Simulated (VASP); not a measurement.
# Gd (Fm-3m) in VASP: single point with r2SCAN

Aim: the single point of Gd with r2SCAN.

Everything below comes from runs of VASP 6.6.1. Logs are shortened: lines on timing, memory, paths and dates and some standing lists are left out, and cuts for length are marked.

**1. The cell of the first run**

It takes space group Fm-3m (No. 225, cubic). The conventional cell has a = 5.170 Å, b = 5.170 Å, c = 5.170 Å, α = 90.00°, β = 90.00°, γ = 90.00°. Gd (site symmetry m-3m) has 12 Gd at 3.66 Å within 4.8 Å.

This isn't the form of Gd at room conditions, which is hcp.

**2. Single point, r2SCAN**

Contents of POSCAR:

```
Gd
1.0
    0.0000000000      2.5851033483      2.5851033483
    2.5851033483      0.0000000000      2.5851033483
    2.5851033483      2.5851033483      0.0000000000
Gd
1
Direct
    0.0000000000      0.0000000000      0.0000000000
```

Contents of INCAR.step1:

```
PREC = Accurate ; ENCUT = 800
ISMEAR = 0 ; SIGMA = 0.05
LREAL = False ; LASPH = True
NELM = 300 ; NBANDS = 15
GGA = PE ; ALGO = All
EDIFF = 1E-5 ; LWAVE = True
LCHARG = False ; GGA_COMPAT = False
LMAXMIX = 6 ; ISEARCH = 1
KPAR = 4
```

Contents of INCAR.step2:

```
PREC = Accurate ; ENCUT = 800
EDIFF = 1E-6 ; ISMEAR = 0
SIGMA = 0.05 ; LREAL = False
LASPH = True ; NELM = 300
ALGO = All ; ISIF = 2
LWAVE = False ; LCHARG = False
METAGGA = R2SCAN ; LMIXTAU = True
NBANDS = 15 ; ISTART = 1
GGA_COMPAT = False ; LMAXMIX = 6
ISEARCH = 1 ; KPAR = 4
```

Contents of KPOINTS:

```
regular mesh
0
Gamma
  16 16 16
```

Potentials or basis: VASP PAW PBE potentials, release 64 (Gd).

The run is started by

```bash
$ cat potpaw_PBE.64/Gd/POTCAR > POTCAR
$ cp INCAR.step1 INCAR
$ mpirun -np 4 vasp_std > vasp.out
$ cp INCAR.step2 INCAR
$ mpirun -np 4 vasp_std > vasp.out
```

OUTCAR:

```text
PREC = Accurate
   ENCUT = 800
   EDIFF = 1E-6
   ISMEAR = 0
   LREAL = False
   LASPH = True
   NELM = 300
   ISIF = 2
   METAGGA = R2SCAN
   ISTART = 1

 ion  position               nearest neighbor table
   1  0.000  0.000  0.000-

  LATTYP: Found a face centered cubic cell.
 ALAT       =     5.1702066966

  Lattice vectors:

 A1 = (   0.0000000000,   2.5851033483,   2.5851033483)
 A2 = (   2.5851033483,   0.0000000000,   2.5851033483)
 A3 = (   2.5851033483,   2.5851033483,   0.0000000000)

Analysis of symmetry for initial positions (statically):
=====================================================================
 Subroutine PRICEL returns:
 Original cell was already a primitive cell.

 Routine SETGRP: Setting up the symmetry group for a
 face centered cubic supercell.

 Subroutine GETGRP returns: Found 48 space group operations
 (whereof 48 operations were pure point group operations)
 out of a pool of 48 trial point group operations.

The static configuration has the point symmetry O_h .

Analysis of symmetry for dynamics (positions and initial velocities):
=====================================================================
 Subroutine PRICEL returns:
 Original cell was already a primitive cell.

 Routine SETGRP: Setting up the symmetry group for a
 face centered cubic supercell.

 Subroutine GETGRP returns: Found 48 space group operations
 (whereof 48 operations were pure point group operations)
 out of a pool of 48 trial point group operations.

The dynamic configuration has the point symmetry O_h .

 Subroutine INISYM returns: Found 48 space group operations
 (whereof 48 operations are pure point group operations),
 and found     1 'primitive' translations

----------------------------------------------------------------------------------------

                                     Primitive cell

  volume of cell :      34.5512

  direct lattice vectors                    reciprocal lattice vectors
     0.000000000  2.585103348  2.585103348    -0.193415865  0.193415865  0.193415865
     2.585103348  0.000000000  2.585103348     0.193415865 -0.193415865  0.193415865
     2.585103348  2.585103348  0.000000000     0.193415865  0.193415865 -0.193415865

  length of vectors
     3.655888215  3.655888215  3.655888215     0.335006105  0.335006105  0.335006105

  position of ions in fractional coordinates (direct lattice)
     0.000000000  0.000000000  0.000000000

  ion indices of the primitive-cell ions
   primitive index   ion index
                 1           1

----------------------------------------------------------------------------------------
[... 83 lines left out ...]
   EMIN   =  10.00;   EMAX   =-10.00  energy-range for DOS
   EFERMI =   0.00;   METHOD = LEGACY
   ISMEAR =     0;   SIGMA  =   0.05  broadening in eV -4-tet -1-fermi 0-gaus
   EFERMI_NEDOS =   21; number of points for ismear=-14 and -15
   IALGO  =     58    algorithm
   IMIX   =      4    mixing-type and parameters
     AMIX     =   0.40;   BMIX     =  1.00
     AMIX_MAG =   1.60;   BMIX_MAG =  1.00
  volume/ion in A,a.u.               =      34.55       233.16
  Fermi-wavevector in a.u.,A,eV,Ry     =   1.317279  2.489296 23.609154  1.735224
  Thomas-Fermi vector in A             =   2.447331
   LORBIT       =      0    0 simple, 1 ext, 2 COOP (PROOUT), +10 PAW based schemes
   METAGGA = R2SCAN    functional components
   LHFCALC =     F    Hartree Fock is set to
   AEXX    =    0.0000 exact exchange contribution
   IVDW    =     0    specifies the selected vdW correction
   LEPSILON=     F    determine dielectric tensor
   LRPA    =     F    only Hartree local field effects (RPA)
 non-spin polarized calculation
 Gauss-broadening in eV      SIGMA  =   0.05
  energy-cutoff  :      800.00
  volume of cell :       34.55
 maximum number of plane-waves:      1808
 NGX is ok and might be reduce to    36

 number of electron      18.0000002 magnetization

 Free energy of the ion-electron system (eV)
  ---------------------------------------------------
  ext. energy  EPLUGINS =         0.00000000
  ---------------------------------------------------
  free energy    TOTEN  =       -31.93101569 eV

  energy without entropy =      -31.91858768  energy(sigma->0) =      -31.92480168

 E-fermi :   2.5816     XC(G=0): -10.4174

 val. band max:        2.5808358938   @ k =   0.1875   0.1250   0.0625
 cond. band min:       2.5829356499   @ k =  -0.1250   0.0625   0.0000
 fundamental gap:      0.0020997561
 Fermi energy:         2.5816070055

 k-point     1 :       0.0000    0.0000    0.0000
  band No.  band energies     occupation
      1     -41.4291      2.00000
      2     -18.5489      2.00000
      3     -18.5480      2.00000
      4     -18.5480      2.00000
      5      -1.9547      2.00000
      6       1.4250      2.00000
      7       1.4279      2.00000
      8       1.4279      2.00000
      9       2.6056      0.49588
     10       2.6062      0.48486
     11       2.6062      0.48468
     12       3.2636      0.00000
     13       5.1542      0.00000
     14       5.6033      0.00000
[... 401 lines left out ...]
      2     -18.6209      2.00000
      3     -18.5694      2.00000
      4     -18.5526      2.00000
      5      -1.6680      2.00000
      6       1.4038      2.00000
      7       1.4100      2.00000
      8       1.4248      2.00000
      9       2.5962      0.67825
     10       2.6156      0.33548
     11       2.6163      0.32586
     12       3.2329      0.00000
     13       4.8909      0.00000
     14       5.2861      0.00000
     15       5.2902      0.00000

 [... further k-points ...]

------------------------ aborting loop because EDIFF is reached ----------------------------------------

  FORCE on cell =-STRESS in cart. coord.  units (eV):
  Direction    XX          YY          ZZ          XY          YZ          ZX
  --------------------------------------------------------------------------------------
  -------------------------------------------------------------------------------------
  Total       -0.3873970     -0.3873970     -0.3873970     -0.0000000     -0.0000000     -0.0000000
  in kB      -17.9640026    -17.9640026    -17.9640026     -0.0000000     -0.0000000     -0.0000000
  external PRESSURE =     -17.9640026 kB  Pullay stress =       0.0000000 kB

 VOLUME and BASIS-vectors are now :
 -----------------------------------------------------------------------------
  energy-cutoff  :      800.00
  volume of cell :       34.55
      direct lattice vectors                 reciprocal lattice vectors
     0.000000000  2.585103348  2.585103348    -0.193415865  0.193415865  0.193415865
     2.585103348  0.000000000  2.585103348     0.193415865 -0.193415865  0.193415865
     2.585103348  2.585103348  0.000000000     0.193415865  0.193415865 -0.193415865

 POSITION                                       TOTAL-FORCE (eV/Angst)
 -----------------------------------------------------------------------------------
      0.00000      0.00000      0.00000        -0.000000     -0.000000     -0.000000
 -----------------------------------------------------------------------------------
    total drift:                               -0.000000     -0.000000     -0.000000

  FREE ENERGIE OF THE ION-ELECTRON SYSTEM (eV)
  ---------------------------------------------------
  free  energy   TOTEN  =       -31.9310156872 eV

  energy  without entropy=      -31.9185898288  energy(sigma->0) =      -31.92480276
```

OUTCAR.step1:

```text
PREC = Accurate
   ENCUT = 800
   ISMEAR = 0
   LREAL = False
   LASPH = True
   NELM = 300
[... 647 lines left out ...]

 POSITION                                       TOTAL-FORCE (eV/Angst)
 -----------------------------------------------------------------------------------
      0.00000      0.00000      0.00000         0.000000     -0.000000     -0.000000
 -----------------------------------------------------------------------------------
    total drift:                               -0.000000     -0.000000     -0.000000

  FREE ENERGIE OF THE ION-ELECTRON SYSTEM (eV)
  ---------------------------------------------------
  free  energy   TOTEN  =        -4.1516837517 eV

  energy  without entropy=       -4.1027929789  energy(sigma->0) =       -4.12723837
```

Wall time 6.7 min (4 MPI ranks of AMD EPYC 9R45 (Zen 5), shared host); peak memory 0.44 GiB.

What came out:

| Quantity | Value |
| --- | --- |
| Free energy | -31.9310 eV |
| Pressure | -1.8 GPa |
| Band gap on the k mesh | zero (bands 9 and 10 overlap by 0.05 eV) |

Caveat: the PAW data sets were made with another functional, which shifts forces and pressure a little; spin-orbit coupling is left out, which moves the levels of the heavy elements; the run has no spin polarisation; semilocal functionals describe open f shells poorly, which spoils levels, moments and volumes. Spin polarisation is off, so any magnetic state and its effect on volume and gap are missing.
